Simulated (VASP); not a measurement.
# C (Cmmm) in VASP: notebook, part 3 of 3

VASP 6.6.1. The steps go on from the part before.

### Step 4. Single point, PBE+D3(BJ) (atoms displaced along a vibrational mode, the cell strained)

Input file INCAR:

```
ALGO = Normal
EDIFF = 1E-7
ENCUT = 520
GGA = PE
ISIF = 2
ISMEAR = 0
IVDW = 12
LASPH = True
LCHARG = False
LREAL = False
LWAVE = False
NBANDS = 11
NELM = 60
PREC = Accurate
SIGMA = 0.15
```

Input file KPOINTS:

```
k-points
0
Gamma
  21 21 12
```

Input file POSCAR:

```
C
1.0
    2.4235002309      0.0000000000      0.0000000000
   -1.2117501155      2.0988127660      0.0000000000
    0.0000000000      0.0000000000      3.5123178780
C
2
Direct
    0.3192782444      0.6385564889      0.0000000000
    0.6807217556      0.3614435111      0.0000000000
```

Potentials or basis: VASP PAW PBE potentials, release 64 (C).

The run is started by

```console
$ cat potpaw_PBE.64/C/POTCAR > POTCAR
$ mpirun -np 1 vasp_std > vasp.out
```

OUTCAR:

```text
EDIFF = 1E-7
   ENCUT = 520
   GGA = PE
   ISIF = 2
   ISMEAR = 0
   IVDW = 12
   LASPH = True
   LREAL = False
   NELM = 60
   PREC = Accurate
 IVDW          = 12

 ion  position               nearest neighbor table
   1  0.319  0.639  0.000-   2 1.34   2 1.34   2 1.52
   2  0.681  0.361  0.000-   1 1.34   1 1.34   1 1.52

  LATTYP: Found a hexagonal cell.
 ALAT       =     2.4235002309
 C/A-ratio  =     1.4492748271

  Lattice vectors:

 A1 = (   2.4235002309,   0.0000000000,   0.0000000000)
 A2 = (  -1.2117501155,   2.0988127660,   0.0000000000)
 A3 = (   0.0000000000,   0.0000000000,   3.5123178780)

Analysis of symmetry for initial positions (statically):
=====================================================================
 Subroutine PRICEL returns:
 Original cell was already a primitive cell.

 Routine SETGRP: Setting up the symmetry group for a
 hexagonal supercell.

 Subroutine GETGRP returns: Found  8 space group operations
 (whereof  8 operations were pure point group operations)
 out of a pool of 24 trial point group operations.

The static configuration has the point symmetry D_2h.

Analysis of symmetry for dynamics (positions and initial velocities):
=====================================================================
 Subroutine PRICEL returns:
 Original cell was already a primitive cell.

 Routine SETGRP: Setting up the symmetry group for a
 hexagonal supercell.

 Subroutine GETGRP returns: Found  8 space group operations
 (whereof  8 operations were pure point group operations)
 out of a pool of 24 trial point group operations.

The dynamic configuration has the point symmetry D_2h.

 Subroutine INISYM returns: Found  8 space group operations
 (whereof  8 operations are pure point group operations),
 and found     1 'primitive' translations

----------------------------------------------------------------------------------------

                                     Primitive cell

  volume of cell :      17.8653

  direct lattice vectors                    reciprocal lattice vectors
     2.423500231  0.000000000  0.000000000     0.412626328  0.238229921  0.000000000
    -1.211750115  2.098812766  0.000000000     0.000000000  0.476459843  0.000000000
     0.000000000  0.000000000  3.512317878     0.000000000  0.000000000  0.284712271

  length of vectors
     2.423500231  2.423500231  3.512317878     0.476459843  0.476459843  0.284712271

  position of ions in fractional coordinates (direct lattice)
     0.319278244  0.638556489  0.000000000
     0.680721756  0.361443511  0.000000000

  ion indices of the primitive-cell ions
   primitive index   ion index
                 1           1
                 2           2

----------------------------------------------------------------------------------------

 KPOINTS: k-points

Automatic generation of k-mesh.
 Grid dimensions read from file:
 generate k-points for:   21   21   12
[... 21 lines left out ...]
  0.000000  0.000000  0.000000      1.000000
  0.047619  0.000000  0.000000      4.000000
  0.000000  0.047619  0.000000      2.000000
  0.095238  0.000000  0.000000      4.000000
  0.000000  0.095238  0.000000      2.000000
  0.142857  0.000000  0.000000      4.000000
[... 16 lines left out ...]
 -0.095238  0.047619  0.000000      2.000000
  0.095238  0.047619  0.000000      4.000000
 [... further k-points ...]
   k-points           NKPTS =    847   k-points in BZ     NKDIM =    847   number of bands    NBANDS=     11
   number of dos      NEDOS =    301   number of ions     NIONS =      2
   total plane-waves  NPLWV =   9072
   dimension x,y,z NGX =    18 NGY =   18 NGZ =   28
   dimension x,y,z NGXF=    36 NGYF=   36 NGZF=   56
   ions per type =               2
   NGX,Y,Z   is equivalent  to a cutoff of  12.35, 12.35, 13.25 a.u.
   NGXF,Y,Z  is equivalent  to a cutoff of  24.70, 24.70, 26.51 a.u.
 SYSTEM =  unknown system
   PREC   = accura    normal or accurate (medium, high low for compatibility)
   ISTART =      0    job   : 0-new  1-cont  2-samecut
   ICHARG =      2    charge: 1-file 2-atom 10-const
   ISPIN  =      1    spin polarized calculation?
   LNONCOLLINEAR =      F non collinear calculations
   LSORBIT =      F    spin-orbit coupling
   LASPH  =      T    aspherical Exc in radial PAW
   ENCUT  =  520.0 eV  38.22 Ry    6.18 a.u.   4.51  4.51  6.53*2*pi/ulx,y,z
   NELM   =     60;   NELMIN=  2; NELMDL= -5     # of ELM steps
   EDIFF  = 0.1E-06   stopping-criterion for ELM
   LREAL  =      F    real-space projection
   EDIFFG = 0.1E-05   stopping-criterion for IOM
   NSW    =      0    number of steps for IOM
   IBRION =     -1    ionic relax: 0-MD 1-quasi-New 2-CG
   NFREE  =      0    steps in history (QN), initial steepest desc. (CG)
   ISIF   =      2    stress and relaxation
   ISYM   =      2    0-nonsym 1-usesym 2-fastsym
   POTIM  = 0.5000    time-step for ionic-motion
   TEBEG  =    0.0;   TEEND  =   0.0 temperature during run
   PSTRESS=    0.0 pullay stress
   NELECT =       8.0000    total number of electrons
   NUPDOWN=      -1.0000    fix difference up-down
   EMIN   =  10.00;   EMAX   =-10.00  energy-range for DOS
   EFERMI =   0.00;   METHOD = LEGACY
   ISMEAR =     0;   SIGMA  =   0.15  broadening in eV -4-tet -1-fermi 0-gaus
   EFERMI_NEDOS =   21; number of points for ismear=-14 and -15
   IALGO  =     38    algorithm
   IMIX   =      4    mixing-type and parameters
     AMIX     =   0.40;   BMIX     =  1.00
     AMIX_MAG =   1.60;   BMIX_MAG =  1.00
  volume/ion in A,a.u.               =       8.93        60.28
  Fermi-wavevector in a.u.,A,eV,Ry     =   1.252472  2.366829 21.343265  1.568686
  Thomas-Fermi vector in A             =   2.386371
   LORBIT       =      0    0 simple, 1 ext, 2 COOP (PROOUT), +10 PAW based schemes
   GGA     = PE    functional components
   LHFCALC =     F    Hartree Fock is set to
   AEXX    =    0.0000 exact exchange contribution
   IVDW    =    12    specifies the selected vdW correction
   LEPSILON=     F    determine dielectric tensor
   LRPA    =     F    only Hartree local field effects (RPA)
 non-spin polarized calculation
 Gauss-broadening in eV      SIGMA  =   0.15
  energy-cutoff  :      520.00
  volume of cell :       17.87
 maximum number of plane-waves:       494
 NGX is ok and might be reduce to    18

 number of electron       8.0000000 magnetization

 Free energy of the ion-electron system (eV)
  ---------------------------------------------------
  ext. energy  EPLUGINS =         0.00000000
  ---------------------------------------------------
  free energy    TOTEN  =       -17.99546505 eV

  energy without entropy =      -17.99509110  energy(sigma->0) =      -17.99527808

 E-fermi :   4.5144     XC(G=0): -10.0837

 val. band max:        4.4730492305   @ k =   0.3810   0.3333   0.1667
 cond. band min:       4.5424847487   @ k =   0.3810   0.3333   0.3333
 fundamental gap:      0.0694355182
 Fermi energy:         4.5144403548

 k-point     1 :       0.0000    0.0000    0.0000
  band No.  band energies     occupation
      1     -15.4444      2.00000
      2      -2.6038      2.00000
      3      -0.2004      2.00000
      4       3.5682      2.00000
      5       8.3588      0.00000
      6      10.8680      0.00000
      7      15.6668      0.00000
      8      16.9296      0.00000
      9      18.2049      0.00000
     10      27.3208      0.00000
     11      28.7004      0.00000
[... 309 lines left out ...]
 k-point    24 :       0.0952    0.0476    0.0000
  band No.  band energies     occupation
      1     -15.0571      2.00000
      2      -2.1565      2.00000
      3      -1.0493      2.00000
      4       2.0793      2.00000
      5       8.8171      0.00000
      6      11.8083      0.00000
      7      15.6768      0.00000
      8      16.5499      0.00000
      9      18.8383      0.00000
     10      27.8055      0.00000
     11      28.4254      0.00000

 [... further k-points ...]

------------------------ aborting loop because EDIFF is reached ----------------------------------------

 Edisp (eV)   -0.29514

 E8    (eV) :    -0.0831

  FORCE on cell =-STRESS in cart. coord.  units (eV):
  Direction    XX          YY          ZZ          XY          YZ          ZX
  --------------------------------------------------------------------------------------
  -------------------------------------------------------------------------------------
  Total       5.39081     1.83356     0.02171    -0.00000     0.00000     0.00000
  in kB     483.45242   164.43564     1.94669    -0.00000     0.00000     0.00000
  external pressure =      216.61 kB  Pullay stress =        0.00 kB

 VOLUME and BASIS-vectors are now :
 -----------------------------------------------------------------------------
  energy-cutoff  :      520.00
  volume of cell :       17.87
      direct lattice vectors                 reciprocal lattice vectors
     2.423500231  0.000000000  0.000000000     0.412626328  0.238229921  0.000000000
    -1.211750115  2.098812766  0.000000000     0.000000000  0.476459843  0.000000000
     0.000000000  0.000000000  3.512317878     0.000000000  0.000000000  0.284712271

 POSITION                                       TOTAL-FORCE (eV/Angst)
 -----------------------------------------------------------------------------------
     -0.00000      1.34021      0.00000        -0.000000      6.090289      0.000000
      1.21175      0.75860      0.00000         0.000000     -6.090289      0.000000
 -----------------------------------------------------------------------------------
    total drift:                               -0.000000      0.000000      0.000000

  FREE ENERGIE OF THE ION-ELECTRON SYSTEM (eV)
  ---------------------------------------------------
  free  energy   TOTEN  =       -18.2906095081 eV

  energy  without entropy=      -18.2902355504  energy(sigma->0) =      -18.29042253
```

OSZICAR:

```text
N       E                     dE             d eps       ncg     rms          rms(c)
DAV:   1     0.614496624008E+01    0.61450E+01   -0.44632E+03 19187   0.659E+02
DAV:   2    -0.188916590450E+02   -0.25037E+02   -0.23849E+02 24396   0.132E+02
DAV:   3    -0.194752960497E+02   -0.58364E+00   -0.58232E+00 23670   0.168E+01
DAV:   4    -0.194775095059E+02   -0.22135E-02   -0.22133E-02 21746   0.125E+00
DAV:   5    -0.194775184281E+02   -0.89222E-05   -0.89221E-05 23565   0.732E-02    0.692E+00
DAV:   6    -0.183477815283E+02    0.11297E+01   -0.90410E-01 21295   0.583E+00    0.402E+00
DAV:   7    -0.179901590185E+02    0.35762E+00   -0.10497E+00 21840   0.629E+00    0.118E+00
DAV:   8    -0.179958295880E+02   -0.56706E-02   -0.29672E-02 20674   0.112E+00    0.150E-01
DAV:   9    -0.179953520007E+02    0.47759E-03   -0.10469E-03 22030   0.210E-01    0.699E-02
DAV:  10    -0.179954569740E+02   -0.10497E-03   -0.21218E-04 20543   0.102E-01    0.371E-02
DAV:  11    -0.179954645294E+02   -0.75554E-05   -0.14674E-05 21804   0.245E-02    0.356E-03
DAV:  12    -0.179954650042E+02   -0.47480E-06   -0.90186E-07 20844   0.729E-03    0.793E-04
DAV:  13    -0.179954650540E+02   -0.49801E-07   -0.52681E-08 21993   0.161E-03
   1 F= -.18290610E+02 E0= -.18290423E+02  d E =-.373958E-03
```

stdout:

```text
POSCAR found type information on POSCAR C
 POSCAR found :  1 types and       2 ions
 scaLAPACK will be used
 LDA part: xc-table for (Slater+PW92), standard interpolation
 POSCAR, INCAR and KPOINTS ok, starting setup
 FFT: planning ... GRIDC
 FFT: planning ... GRID_SOFT
 FFT: planning ... GRID
 WAVECAR not read
 entering main loop
```

Wall time 70 s (1 thread of Intel Xeon Platinum 8559C (Emerald Rapids), shared host); peak memory 0.24 GiB.

Results:

```yaml
Free_energy: -18.2906 eV
Pressure: 21.7 GPa
Largest_force: 6.090 eV/Å
Band_gap_on_the_k_mesh: zero (bands 4 and 5 overlap by 0.44 eV)
Dispersion_energy_per_atom: -0.148 eV
```

Forces on the atoms (eV/Å):
```
C    0.000  6.090  0.000
C    0.000 -6.090  0.000
```

Caveat: the cell differs from its parent crystal (atoms displaced along a vibrational mode, the cell strained); the stress differs along the axes, from 0 to 48 GPa; forces of over 1 eV/Å act on the atoms, so gaps and moduli don't describe the material at rest.

### Step 5. The runs side by side

```csv
cell,gap on the mesh (eV),pressure (GPa),largest force (eV/Å)
"as given, atomic positions A",none,16.6,2.29
"as given, atomic positions B",none,23.5,8.30
"as given, atomic positions C",none,21.7,6.09
```

Alike in all rows: task single point; level PBE+D3(BJ); potentials or basis VASP PAW PBE potentials, release 64 (C); no spin polarisation; k mesh 21 × 21 × 12; cutoff (eV) 520; smearing gaussian 0.15 eV.

Caveats: forces of over 1 eV/Å act on the atoms, so gaps and moduli don't describe the material at rest; the stress differs along the axes, from 0 to 30 GPa (at least some runs); the stress differs along the axes, from 0 to 55 GPa (at least some runs); the stress differs along the axes, from 0 to 48 GPa (at least some runs).

Total energies depend on the potentials used, so only differences within one code and one set of settings carry meaning.

The gap in the log of VASP goes by the Fermi energy; the results here count the filled bands.